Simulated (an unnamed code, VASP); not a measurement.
Tl: VASP beside the unnamed code

```
CELL_PARAMETERS angstrom
-3.85754 3.82210 1.56306
3.82210 -3.85754 1.56306
2.11578 2.11578 -1.62797
ATOMIC_POSITIONS crystal
Tl 0.99880 0.00120 0.00000
Tl 0.75120 0.24880 0.50000
```

Alike in both runs: task single point; functional PBEsol; k mesh 13 × 13 × 11; occupations fermi-dirac, width 0.1 eV; no spin polarisation.

|  | VASP | unnamed code |
| --- | --- | --- |
| version | VASP 6.6.1 | unnamed code |
| potentials or method | VASP PAW PBE potentials, release 64 (Tl_d) | plane waves (420 eV) with PAW, scalar-relativistic |
| plane-wave cutoff (eV) | 520 | 420 |
| valence electrons in the cell | 26 | 26 |

The unnamed code gave:

```
pressure (GPa)                                                : 6.6
traceless stress, the component that is largest in VASP (GPa) : 0.68
```

Problem. Estimate VASP's values.

Solution. Pressure (GPa): 6.5; traceless stress, the component that is largest in VASP (GPa): 0.68.

VASP's potentials were made for PBE, not for PBEsol, and the unnamed code warns of the same on its side. With one functional, cell and mesh, what is left measures potentials, basis and numerics.

Neither program's run includes spin-orbit coupling.

Run times:

|  | VASP | unnamed code |
| --- | --- | --- |
| wall time | not given | 14 s |
| run on | 1 core | 2 threads |
| processor | Intel Xeon 8259CL | Arm Neoverse V1 |
| launch command | `mpirun -np 1 vasp_std > vasp.out` | not recorded |

Each run was timed once on a host shared with other jobs, which can slow it. A time includes anything else that the run computed. The unnamed code was a development build.
